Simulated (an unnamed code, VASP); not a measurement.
ScSi2 in VASP and in the unnamed code

INCAR

```
SYSTEM = ScSi2
PREC     = Accurate       ! precision mode
ENCUT    = 520            ! plane-wave cutoff, eV
EDIFF    = 1E-7           ! SCF threshold, eV
ISMEAR   = -1             ! smearing method
SIGMA    = 0.05           ! smearing width, eV
LREAL    = .False.        ! projectors in reciprocal space
LASPH    = .True.         ! aspherical terms in the spheres
NELM     = 100            ! most SCF steps
ALGO     = Normal         ! electronic algorithm
ISIF     = 2              ! what is computed and relaxed
LWAVE    = .False.        ! write WAVECAR
LCHARG   = .False.        ! write CHGCAR
GGA      = PS             ! functional
NBANDS   = 16             ! bands
```

Contents of KPOINTS:

```
regular mesh
0
Gamma
  13 13 11
  0 0 0
```

The input POSCAR:

```
ScSi2
1.0
    3.6965986977      0.0000000000      0.0000000000
   -1.8482993488      3.2013483798      0.0000000000
    0.0000000000      0.0000000000      3.8700000000
Sc Si
1 2
Direct
    0.0000000000      0.0000000000      0.0000000000
    0.3333333333      0.6666666667      0.5000000000
    0.6666666667      0.3333333333      0.5000000000
```

Input for the unnamed code:

```yaml
crystal:
  lattice:
    - [3.6965986977, 0.0, 0.0]
    - [-1.8482993488, 3.2013483798, 0.0]
    - [0.0, 0.0, 3.87]
  atoms:
    - { symbol: Sc, position: [0.0, 0.0, 0.0] }
    - { symbol: Si, position: [0.3333333333, 0.6666666667, 0.5] }
    - { symbol: Si, position: [0.6666666667, 0.3333333333, 0.5] }
kpoints:
  mp_grid: { grid: [13, 13, 11] }
  band_path:
    path:
      - [0.0, 0.0, 0.0]
      - [0.5, 0.0, 0.0]
      - [0.3333333333, 0.3333333333, 0.0]
      - [0.0, 0.0, 0.0]
      - [0.0, 0.0, 0.5]
      - [0.5, 0.0, 0.5]
      - [0.3333333333, 0.3333333333, 0.5]
      - [0.0, 0.0, 0.5]
      - [0.5, 0.0, 0.5]
    npoints: 5
scf:
  occupations: { method: fermi_dirac, width: 0.05 }
hamiltonian:
  xc: pbesol
  pseudopotentials: { kind: all_electron, lapw: { basis_error: 0.001 } }
output:
  forces: true
  stress: true
  eigenvalues: true
```

Change from the starting cell: equal xx and yy strain of +1 %.

Alike in both runs: task single point; functional PBEsol; k mesh 13 × 13 × 11; occupations fermi-dirac, width 0.05 eV; no spin polarisation.

|  | VASP | unnamed code |
| --- | --- | --- |
| version | VASP 6.6.1 | unnamed code |
| potentials or method | VASP PAW PBE potentials, release 64 (Sc_sv, Si), cutoff 520 eV | all-electron LAPW, scalar-relativistic |

|  | VASP | unnamed code | unnamed code less VASP |
| --- | --- | --- | --- |
| pressure (GPa) | 17.7 | 17.3 | -0.39 |
| traceless stress, the component that is largest in VASP (GPa) | -21.36 | -21.23 | +0.127 |

VASP's potentials were made for PBE, not for PBEsol. The unnamed code ran all-electron here, and VASP with PAW potentials.

Time and hardware:

|  | VASP | unnamed code |
| --- | --- | --- |
| wall time | not given | 44 s |
| run on | 1 core | 1 thread |
| processor | Intel Xeon 8259CL | Arm Neoverse V1 |
| launch command | `mpirun -np 1 vasp_std > vasp.out` | `dft run input.yaml --threads 1 --pin off --max-ram 4096MiB --backend cpu --events-out ev --progress --plain --runs-dir out` |

Each time is that of a single run on a shared host, so it is rough. A time includes anything else that the run computed. The unnamed code was a development build.
